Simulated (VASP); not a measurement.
Wanted: the native input for a VASP 6.6.1 run.

| Property | Result |
| --- | --- |
| Task | single point |
| Functional | PBEsol |
| Potentials or basis | VASP PAW PBE potentials, release 64 (Zr_sv, Se, S) |
| Cutoff | 400 eV |
| k mesh | 6 × 6 × 1 |
| Occupations | fermi-dirac, width 0.1 eV |
| Spin | no spin polarisation |
| Dipole correction | yes |
| Electric field (eV/Å) | 0.05 eV/Å |
| Further INCAR settings | ALGO = Normal; EDIFF = 1e-06; NBANDS = 33; NELMDL = -8; EFIELD = 0.05 |

The structure of ZrSeS lies in POSCAR:

```
ZrSeS
1.0
    3.7500238300      0.0000000000      0.0000000000
   -1.8750119200      3.2476159000      0.0000000000
    0.0000000000      0.0000000000     22.8540056598
Zr Se S
2 2 2
Direct
    0.6666666667      0.3333333333      0.2625360337
    0.6666666667      0.3333333333      0.5353468916
    0.3333333333      0.6666666667      0.4646531084
    0.3333333333      0.6666666667      0.7374639663
    0.0000000000      0.0000000000      0.3229915964
    0.0000000000      0.0000000000      0.5958024543
```

The input as run:

INCAR

```
PREC = Accurate ; ENCUT = 400
EDIFF = 1E-6 ; ISMEAR = -1
SIGMA = 0.1 ; LREAL = F
LASPH = T ; NELM = 120
ALGO = Normal ; ISIF = 2
LWAVE = F ; LCHARG = F
LDIPOL = T ; IDIPOL = 3
DIPOL = 0.5 0.5 0.486 ; GGA = PS
NBANDS = 33 ; EFIELD = 0.05
GGA_COMPAT = F ; NELMDL = -8
```

KPOINTS

```
regular mesh
0
Gamma
  6 6 1
```

Potentials or basis: VASP PAW PBE potentials, release 64 (Zr_sv, Se, S).

Run with:

```sh
$ cat potpaw_PBE.64/Zr_sv/POTCAR potpaw_PBE.64/Se/POTCAR potpaw_PBE.64/S/POTCAR > POTCAR
$ mpirun -np 1 vasp_std > vasp.out
```

Results of the run:

```yaml
Largest_force: 1.766 eV/Å
Band_gap_on_the_k_mesh: zero (bands 24 and 25 overlap by 0.99 eV)
```

Caveat: the PAW data sets were made with another functional, which shifts forces and pressure a little.

Run time: 110 s on 1 thread of Intel Xeon 8481C, on a shared host, peak memory 0.3 GiB.
